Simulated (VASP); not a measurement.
TiO:

```xyz
2
Lattice="0.0000 2.3052 2.3052 2.3052 0.0000 2.3052 2.3052 2.3052 0.0000" Properties=species:S:1:pos:R:3 pbc="T T T"
Ti    0.0000    0.0000    0.0000
O     1.1526    1.1526    1.1526
```

Base run:

* Program: VASP 6.6.1
* Functional: r2SCAN
* Potentials or basis: VASP PAW PBE potentials, release 64 (Ti_sv, O)
* Cutoff: 520 eV
* k mesh: 16 × 16 × 16
* Occupations: gaussian, width 0.1 eV
* Spin: collinear spin
* Starting moments: [0.74, 0.07] μB
* Fixed moment: 1.25 μB

Its results: pressure 5.1 GPa; site moments Ti +0.89; O +0.04 μB.

Question: The run is repeated on the same cell with these changes: fixed moment from 1.25 μB to 1.5 μB; moments at the start from [0.74, 0.07] to [0.86, 0.08]. What comes out?

Answer: Pressure 7.1 GPa; site moments Ti +1.05; O +0.05 μB.

Caveats: the cell stands under pressure; the PAW data sets were made with another functional, which shifts forces and pressure a little; the total moment is fixed, so each spin has its own Fermi level and the state may be an excited one.

Time and hardware: of two timed runs behind this (r2SCAN single point; inputs of 2 atoms), the shorter took 2.6 min of wall time and the longer 2.7 min, on one MPI rank of Intel Xeon 6975P-C (Granite Rapids). Launch command: `mpirun -np 1 vasp_std > vasp.out`. The hosts were shared, so the times are rough.
